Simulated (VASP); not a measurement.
# Te2HPt in VASP: single point with PBE+D3(BJ)

Aim: the single point of Te2HPt with PBE+D3(BJ).

Everything below comes from runs of VASP 6.6.1. Logs are shortened: lines on timing, memory, paths and dates and some standing lists are left out, and cuts for length are marked.

**1. The cell of the first run**

The cell holds a slab with vacuum, 4 atoms: a = 3.973 Å, b = 3.973 Å, c = 19.917 Å, α = 90.00°, β = 90.00°, γ = 120.00°.

**2. Single point, PBE+D3(BJ), collinear spin**

Input file INCAR:

```
PREC     = Accurate       # precision mode
ENCUT    = 400            # plane-wave cutoff, eV
EDIFF    = 1E-6           # SCF threshold, eV
ISMEAR   = 0              # smearing method
SIGMA    = 0.05           # smearing width, eV
LREAL    = F              # projectors in reciprocal space
LASPH    = T              # aspherical terms in the spheres
NELM     = 200            # most SCF steps
ALGO     = Normal         # electronic algorithm
ISIF     = 2              # what is computed and relaxed
LWAVE    = F              # write WAVECAR
LCHARG   = F              # write CHGCAR
ISPIN    = 2              # spin polarisation
MAGMOM   = 0 0 0 1        # initial moments
LORBIT   = 11             # projections on sites
LMAXMIX  = 4              # l up to which the mixer works
LDIPOL   = T            
IDIPOL   = 3            
DIPOL    = 0.5 0.5 0.321
GGA      = PE             # functional
IVDW     = 12             # dispersion correction
NBANDS   = 24             # bands
GGA_COMPAT= F            
NELMDL   = -8
```

Input file KPOINTS:

```
Automatic mesh
0
Gamma
  9 9 1
```

Input file POSCAR:

```
Te2HPt
1.0
    3.9734936749      0.0000000000      0.0000000000
   -1.9867468374      3.4411464642      0.0000000000
    0.0000000000      0.0000000000     19.9167329162
Te Pt H
2 1 1
Direct
    0.6666666667      0.3333333333      0.2008361520
    0.3333333333      0.6666666667      0.3422616021
    0.0000000000      0.0000000000      0.2715488771
    0.6666666667      0.8333333333      0.4677841971
```

Potentials or basis: VASP PAW PBE potentials, release 64 (Te, Pt, H).

Launch:

```bash
cat potpaw_PBE.64/Te/POTCAR potpaw_PBE.64/Pt/POTCAR potpaw_PBE.64/H/POTCAR > POTCAR
mpirun -np 1 vasp_std > vasp.out
```

OUTCAR:

```text
PREC = Accurate
   ENCUT = 400
   EDIFF = 1E-6
   ISMEAR = 0
   LREAL = F
   LASPH = T
   NELM = 200
   ISIF = 2
   ISPIN = 2
   LORBIT = 11
   GGA = PE
   IVDW = 12
   NELMDL = -8
 IVDW          = 12

 ion  position               nearest neighbor table
   1  0.667  0.333  0.201-   3 2.69   3 2.69   3 2.69   2 3.63   2 3.63   2 3.63
   2  0.333  0.667  0.342-   3 2.69   3 2.69   3 2.69   1 3.63   1 3.63   1 3.63
   3  0.000  0.000  0.272-   2 2.69   2 2.69   2 2.69   1 2.69   1 2.69   1 2.69
   4  0.667  0.833  0.468-

  LATTYP: Found a hexagonal cell.
 ALAT       =     3.9734936749
 C/A-ratio  =     5.0123982937

  Lattice vectors:

 A1 = (   3.9734936749,   0.0000000000,   0.0000000000)
 A2 = (  -1.9867468374,   3.4411464642,   0.0000000000)
 A3 = (   0.0000000000,   0.0000000000,  19.9167329162)

Analysis of symmetry for initial positions (statically):
=====================================================================
 Subroutine PRICEL returns:
 Original cell was already a primitive cell.

 Routine SETGRP: Setting up the symmetry group for a
 hexagonal supercell.

 Subroutine GETGRP returns: Found  2 space group operations
 (whereof  2 operations were pure point group operations)
 out of a pool of 24 trial point group operations.

The static configuration has the point symmetry C_1h.

Analysis of symmetry for dynamics (positions and initial velocities):
=====================================================================
 Subroutine PRICEL returns:
 Original cell was already a primitive cell.

 Routine SETGRP: Setting up the symmetry group for a
 hexagonal supercell.

 Subroutine GETGRP returns: Found  2 space group operations
 (whereof  2 operations were pure point group operations)
 out of a pool of 24 trial point group operations.

The dynamic configuration has the point symmetry C_1h.

Analysis of structural, dynamic, and magnetic symmetry:
=====================================================================
 Subroutine PRICEL returns:
 Original cell was already a primitive cell.

 Routine SETGRP: Setting up the symmetry group for a
 hexagonal supercell.

 Subroutine GETGRP returns: Found  2 space group operations
 (whereof  2 operations were pure point group operations)
 out of a pool of 24 trial point group operations.

The overall configuration has the point symmetry C_1h.

 Subroutine INISYM returns: Found  2 space group operations
 (whereof  2 operations are pure point group operations),
 and found     1 'primitive' translations

----------------------------------------------------------------------------------------

                                     Primitive cell

  volume of cell :     272.3289

  direct lattice vectors                    reciprocal lattice vectors
     3.973493675  0.000000000  0.000000000     0.251667696  0.145300412  0.000000000
    -1.986746837  3.441146464  0.000000000     0.000000000  0.290600825  0.000000000
     0.000000000  0.000000000 19.916732916     0.000000000  0.000000000  0.050209038

  length of vectors
     3.973493675  3.973493675 19.916732916     0.290600825  0.290600825  0.050209038

  position of ions in fractional coordinates (direct lattice)
     0.666666667  0.333333333  0.200836152
     0.333333333  0.666666667  0.342261602
     0.000000000  0.000000000  0.271548877
     0.666666667  0.833333333  0.467784197

  ion indices of the primitive-cell ions
   primitive index   ion index
                 1           1
                 2           2
                 3           3
                 4           4

----------------------------------------------------------------------------------------

 KPOINTS: Automatic mesh

Automatic generation of k-mesh.
 Grid dimensions read from file:
 generate k-points for:    9    9    1

 Generating k-lattice:

  Cartesian coordinates                     Fractional coordinates (reciprocal lattice)
     0.027963077  0.016144490  0.000000000     0.111111111  0.000000000  0.000000000
     0.000000000  0.032288981  0.000000000     0.000000000  0.111111111  0.000000000
     0.000000000  0.000000000  0.050209038     0.000000000  0.000000000  1.000000000

  Length of vectors
     0.032288981  0.032288981  0.050209038

  Shift w.r.t. Gamma in fractional coordinates (k-lattice)
     0.000000000  0.000000000  0.000000000

 Subroutine IBZKPT returns following result:
 ===========================================

 Found     25 irreducible k-points:

 Following reciprocal coordinates:
            Coordinates               Weight
  0.000000  0.000000  0.000000      1.000000
  0.111111  0.000000  0.000000      2.000000
  0.000000  0.111111  0.000000      4.000000
  0.222222  0.000000  0.000000      2.000000
  0.000000  0.222222  0.000000      4.000000
  0.333333  0.000000  0.000000      2.000000
[... 16 lines left out ...]
 -0.222222 -0.444444  0.000000      4.000000
  0.444444  0.333333  0.000000      4.000000
   k-points           NKPTS =     25   k-points in BZ     NKDIM =     25   number of bands    NBANDS=     24
   number of dos      NEDOS =    301   number of ions     NIONS =      4
   total plane-waves  NPLWV = 109760
   dimension x,y,z NGX =    28 NGY =   28 NGZ =  140
   dimension x,y,z NGXF=    56 NGYF=   56 NGZF=  280
   ions per type =               2   1   1
   NGX,Y,Z   is equivalent  to a cutoff of  11.71, 11.71, 11.69 a.u.
   NGXF,Y,Z  is equivalent  to a cutoff of  23.43, 23.43, 23.37 a.u.
 SYSTEM =  unknown system
   PREC   = accura    normal or accurate (medium, high low for compatibility)
   ISTART =      0    job   : 0-new  1-cont  2-samecut
   ICHARG =      2    charge: 1-file 2-atom 10-const
   ISPIN  =      2    spin polarized calculation?
   LNONCOLLINEAR =      F non collinear calculations
   LSORBIT =      F    spin-orbit coupling
   LASPH  =      T    aspherical Exc in radial PAW
   ENCUT  =  400.0 eV  29.40 Ry    5.42 a.u.   6.48  6.48 32.48*2*pi/ulx,y,z
   NELM   =    200;   NELMIN=  2; NELMDL= -8     # of ELM steps
   EDIFF  = 0.1E-05   stopping-criterion for ELM
   LREAL  =      F    real-space projection
   EDIFFG = 0.1E-04   stopping-criterion for IOM
   NSW    =      0    number of steps for IOM
   IBRION =     -1    ionic relax: 0-MD 1-quasi-New 2-CG
   NFREE  =      0    steps in history (QN), initial steepest desc. (CG)
   ISIF   =      2    stress and relaxation
   ISYM   =      2    0-nonsym 1-usesym 2-fastsym
   POTIM  = 0.5000    time-step for ionic-motion
   TEBEG  =    0.0;   TEEND  =   0.0 temperature during run
   PSTRESS=    0.0 pullay stress
   NELECT =      23.0000    total number of electrons
   NUPDOWN=      -1.0000    fix difference up-down
   EMIN   =  10.00;   EMAX   =-10.00  energy-range for DOS
   EFERMI =   0.00;   METHOD = LEGACY
   ISMEAR =     0;   SIGMA  =   0.05  broadening in eV -4-tet -1-fermi 0-gaus
   EFERMI_NEDOS =   21; number of points for ismear=-14 and -15
   IALGO  =     38    algorithm
   IMIX   =      4    mixing-type and parameters
     AMIX     =   0.40;   BMIX     =  1.00
     AMIX_MAG =   1.60;   BMIX_MAG =  1.00
  volume/ion in A,a.u.               =      68.08       459.44
  Fermi-wavevector in a.u.,A,eV,Ry     =   0.718267  1.357329  7.019356  0.515908
  Thomas-Fermi vector in A             =   1.807162
   LORBIT       =     11    0 simple, 1 ext, 2 COOP (PROOUT), +10 PAW based schemes
   GGA     = PE    functional components
   LHFCALC =     F    Hartree Fock is set to
   AEXX    =    0.0000 exact exchange contribution
   IVDW    =    12    specifies the selected vdW correction
   LEPSILON=     F    determine dielectric tensor
   LRPA    =     F    only Hartree local field effects (RPA)
 spin polarized calculation
 Gauss-broadening in eV      SIGMA  =   0.05
  energy-cutoff  :      400.00
  volume of cell :      272.33
 maximum number of plane-waves:      4993
 NGX is ok and might be reduce to    28
   NGX = 13   NGY = 13   NGZ = 65

 dipolmoment           0.000000      0.000000     -0.020032 electrons x Angstroem

 number of electron      22.9999998 magnetization       1.0000000

 dipolmoment           0.000000      0.000000      0.052402 electrons x Angstroem

 Free energy of the ion-electron system (eV)
  ---------------------------------------------------
  ext. energy  EPLUGINS =         0.00000000
  ---------------------------------------------------
  free energy    TOTEN  =       -14.66737230 eV

  energy without entropy =      -14.66737230  energy(sigma->0) =      -14.66737230

 E-fermi :  -1.0518     XC(G=0):  -3.8172

 val. band max:       -1.2453355067   @ k =   0.0000   0.1111   0.0000
 cond. band min:      -0.8583328793   @ k =   0.0000   0.2222   0.0000
 fundamental gap:      0.3870026274
 Fermi energy:        -1.0517844133

 spin component 1

 k-point     1 :       0.0000    0.0000    0.0000
  band No.  band energies     occupation
      1     -14.3583      1.00000
      2     -12.4099      1.00000
      3      -6.7256      1.00000
      4      -6.5314      1.00000
      5      -6.5236      1.00000
      6      -4.8017      1.00000
[... 613 lines left out ...]
     22       6.8422      0.00000
     23       6.9591      0.00000

 [... further k-points ...]

 spin component 2

 k-point     1 :       0.0000    0.0000    0.0000
  band No.  band energies     occupation
      1     -14.3254      1.00000
      2     -12.3709      1.00000
      3      -6.6266      1.00000
      4      -6.4944      1.00000
      5      -6.4834      1.00000
      6      -4.7688      1.00000
[... 613 lines left out ...]
     22       7.0242      0.00000
     23       7.1737      0.00000

 [... further k-points ...]

 [bands above 23 left out]

------------------------ aborting loop because EDIFF is reached ----------------------------------------

 vacuum level on the upper side and lower side of the slab       (xc-potential included)         0.336        -0.337

 Edisp (eV)   -1.10838

 E8    (eV) :    -0.5265

  FORCE on cell =-STRESS in cart. coord.  units (eV):
  Direction    XX          YY          ZZ          XY          YZ          ZX
  --------------------------------------------------------------------------------------
  -------------------------------------------------------------------------------------
  Total      -0.21491    -0.02772    -0.76188    -0.16211    -0.04753    -0.08232
  in kB      -1.26436    -0.16309    -4.48231    -0.95373    -0.27962    -0.48432
  external pressure =       -1.97 kB  Pullay stress =        0.00 kB

 VOLUME and BASIS-vectors are now :
 -----------------------------------------------------------------------------
  energy-cutoff  :      400.00
  volume of cell :      272.33
      direct lattice vectors                 reciprocal lattice vectors
     3.973493675  0.000000000  0.000000000     0.251667696  0.145300412  0.000000000
    -1.986746837  3.441146464  0.000000000     0.000000000  0.290600825  0.000000000
     0.000000000  0.000000000 19.916732916     0.000000000  0.000000000  0.050209038

 POSITION                                       TOTAL-FORCE (eV/Angst)
 -----------------------------------------------------------------------------------
      1.98675      1.14705      4.00000        -0.023961     -0.013834      0.000842
     -0.00000      2.29410      6.81673         0.082155      0.047432      0.179800
      0.00000      0.00000      5.40837         0.001186      0.000685      0.060695
      0.99337      2.86762      9.31673        -0.059380     -0.034283     -0.241337
 -----------------------------------------------------------------------------------
    total drift:                                0.000091      0.000053      0.000109

  FREE ENERGIE OF THE ION-ELECTRON SYSTEM (eV)
  ---------------------------------------------------
  free  energy   TOTEN  =       -15.7757482472 eV

  energy  without entropy=      -15.7757482467  energy(sigma->0) =      -15.77574825

 vacuum level on the upper side and lower side of the slab         4.008         3.314

 total charge

# of ion       s       p       d       tot
------------------------------------------
    1        1.386   1.902   0.054   3.341
    2        1.394   1.875   0.056   3.324
    3        0.675   0.661   8.051   9.387
    4        0.385   0.001   0.000   0.386
--------------------------------------------------
tot          3.839   4.439   8.161  16.438

 magnetization (x)

# of ion       s       p       d       tot
------------------------------------------
    1        0.002   0.042   0.000   0.044
    2        0.016   0.006   0.002   0.024
    3        0.002   0.008   0.046   0.056
    4        0.334   0.000   0.000   0.334
--------------------------------------------------
tot          0.355   0.055   0.048   0.459
```

Wall time 13 min (1 thread of AMD EPYC 9755, shared host); peak memory 0.48 GiB.

Results:

| Quantity | Value |
| --- | --- |
| Free energy | -15.7757 eV |
| Largest force | 0.251 eV/Å |
| Band gap on the k mesh | 0.39 eV (least direct gap 0.67 eV) |
| Net moment | 1.00 μB per cell |
| Site moments | Te +0.04, +0.02; Pt +0.06; H +0.33 μB |
| Valence electrons inside the program's atomic spheres | Te 3.34, 3.32; Pt 9.39; H 0.39 |
| Dispersion energy per atom | -0.277 eV |

Forces in eV/Å, atoms in the order of the input:
```
Te  -0.024 -0.014  0.001
Te   0.082  0.047  0.180
Pt   0.001  0.001  0.061
H   -0.059 -0.034 -0.241
```

Caveat: spin-orbit coupling is left out, which moves the levels of the heavy elements.
